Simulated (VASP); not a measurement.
Input of a VASP 6.6.1 run:

File POSCAR:

```
Na16H
1.0
    8.4600000000      0.0000000000      0.0000000000
    0.0000000000      8.4600000000      0.0000000000
    0.0000000000      0.0000000000      8.4600000000
Na H
16 1
Direct
   -0.0639361702      0.0158865248      0.0207801418
    0.5476713948      0.0667494090     -0.0312647754
    0.1497517730      0.4229669031     -0.0696217494
    0.0096099291     -0.0522576832      0.5381796690
    0.2013120567      0.2503191489      0.2325531915
    0.5319858156      0.5084278960      0.1556028369
    0.3964775414      0.0603427896      0.4514184397
    0.8459810875      0.3262884161      0.1259810875
    0.0572340426      0.5120094563      0.5560874704
    0.1305437352      0.7763238771      0.2091134752
    0.2723167849      0.1931087470      0.7581323877
    0.3915130024      0.5701654846      0.4795153664
    0.8251773050      0.6485106383      0.2943026005
    0.6854373522      0.2009692671      0.6642907801
    0.2920449173      0.8105319149      0.7486288416
    0.7252245863      0.6734397163      0.8574586288
    0.3039834515      0.5299290780      0.7523522459
```

Contents of INCAR.step1:

```
SYSTEM = Na16H
  ALGO = Normal
  EDIFF = 1E-4
  ENCUT = 520
  GGA = PE
  ISMEAR = -1
  LASPH = .TRUE.
  LCHARG = .FALSE.
  LREAL = Auto
  LWAVE = .TRUE.
  NBANDS = 70
  NELM = 80
  PREC = Accurate
  SIGMA = 0.1
```

The input INCAR.step2:

```
SYSTEM = Na16H
  ALGO = Normal
  EDIFF = 1E-6
  ENCUT = 520
  ISIF = 2
  ISMEAR = -1
  ISTART = 1
  IVDW = 12
  LASPH = .TRUE.
  LCHARG = .FALSE.
  LMIXTAU = .TRUE.
  LREAL = Auto
  LWAVE = .FALSE.
  METAGGA = R2SCAN
  NBANDS = 70
  NELM = 80
  PREC = Accurate
  SIGMA = 0.1
  VDW_A1 = 0.49484001
  VDW_A2 = 5.73083694
  VDW_S6 = 1.0
  VDW_S8 = 0.78981345
```

Contents of KPOINTS:

```
k-points
0
G
  2 2 2
  0 0 0
```

Potentials or basis: VASP PAW PBE potentials, release 64 (Na_pv, H).

Run with:

```sh
$ cat potpaw_PBE.64/Na_pv/POTCAR potpaw_PBE.64/H/POTCAR > POTCAR
$ cp INCAR.step1 INCAR
$ mpirun -np 1 vasp_std > vasp.out
$ cp INCAR.step2 INCAR
$ mpirun -np 1 vasp_std > vasp.out
```

**Question.** Estimate the band gap on the k mesh.

**Answer.** Zero (an odd number of electrons rules out a gap without spin polarisation).

**Question.** Predict the dispersion energy per atom.

**Answer.** -0.068 eV.

**Question.** What does it give for the largest force?

**Answer.** 0.864 eV/Å.

**Question.** What does it give for the pressure?

**Answer.** 0.8 GPa.

Stress tensor (GPa, compression positive):
```
 1.39 -0.46  0.05
-0.46  0.38  0.29
 0.05  0.29  0.72
```

Caveat: the k points lie up to 0.37 Å⁻¹ apart, too coarse for converged energies and pressures of a metal; the atoms stand as in a frame of molecular dynamics; the PAW data sets were made with another functional, which shifts forces and pressure a little.

Timing: the r2SCAN+D3(BJ) single point behind this (17 atoms in its input) took 38 min of wall time on one MPI rank of virtual AMD Turin. The host was shared with other jobs, which can slow a run.
